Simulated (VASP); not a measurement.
Br, 2 atoms in the cell. Symmetry: I4_1/amd, No. 141, tetragonal system. Conventional cell: a = 5.569 Å, b = 5.569 Å, c = 3.598 Å, α = 90.00°, β = 90.00°, γ = 90.00°. Within 3.9 Å of Br (site symmetry -4m2) lie 10 Br at 2.93 to 3.88 Å. 

```yaml
Program: VASP 6.6.1
Task: single point
Functional: PBE
Potentials_or_basis: VASP PAW PBE potentials, release 64 (Br)
Cutoff: 520 eV
k_mesh: 13 × 13 × 13
Occupations: fermi-dirac, width 0.1 eV
Spin: no spin polarisation
Dipole_correction: no
Further_INCAR_settings: ALGO = Normal; EDIFF = 1e-06; NBANDS = 14
```

Potentials or basis: VASP PAW PBE potentials, release 64 (Br).

The run is started by

```sh
$ cat potpaw_PBE.64/Br/POTCAR > POTCAR
$ mpirun -np 1 vasp_std > vasp.out
```

Hardware: 1 thread of Intel Xeon 8481C (shared host).

Question: Estimate the wall time of this run.

Answer: It took 40 s on 1 thread of Intel Xeon 8481C (shared host), peak memory 0.26 GiB. Counts: scf iterations 11, k points 196.
